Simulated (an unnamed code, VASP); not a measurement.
**One calculation of In3GaN4, two programs**

```
CELL_PARAMETERS angstrom
-2.90559 2.90559 2.90559
2.90559 -2.90559 2.90559
2.90559 2.90559 -2.90559
ATOMIC_POSITIONS crystal
In 0.00000 0.50000 0.50000
In 0.50000 0.00000 0.50000
In 0.50000 0.50000 0.00000
Ga 0.00000 0.00000 0.00000
N 0.38623 0.38623 0.38623
N 0.61377 0.00000 0.00000
N 0.00000 0.00000 0.61377
N 0.00000 0.61377 0.00000
```

Alike in both runs: task relaxation of cell and atoms; functional PBEsol; k mesh 10 × 10 × 10; occupations gaussian, width 0.1 eV; no spin polarisation.

```csv
,VASP,unnamed code
version,VASP 6.6.1,unnamed code
potentials or method,"VASP PAW PBE potentials, release 64 (In_d, Ga_d, N)","scalar-relativistic, plane waves, PAW"
plane-wave cutoff (eV),600,420
valence electrons in the cell,72,72
```

```tsv
	VASP	unnamed code	unnamed code less VASP
gap on the k mesh at the Fermi level, each at its own relaxed structure (eV)	none	none	-
relaxed volume (Å³/atom)	12.26	12.26	-0.001
relaxed length of the cell vector where the two differ most in proportion (Å)	5.032	5.032	-0.0001
```

VASP's potentials were made for PBE, not for PBEsol. A gap of «none» marks a metal or a gap that the smearing closes.

Cost of the runs:

|  | VASP | unnamed code |
| --- | --- | --- |
| wall time | not given | 62 s |
| run on | 1 core | 1 thread |
| processor | virtual AMD Turin | Intel Xeon Platinum 8259CL (Skylake/Cascade Lake) |
| launch command | `mpirun -np 1 vasp_std > vasp.out` | `dft run input.yaml --threads 1 --pin off --max-ram 2560MiB --backend cpu --events-out ev --progress --plain --runs-dir out` |

Each time is that of a single run on a host shared with other jobs, which can slow it. The unnamed code's time covers its whole relaxation, of 3 steps. The unnamed code was a development build.
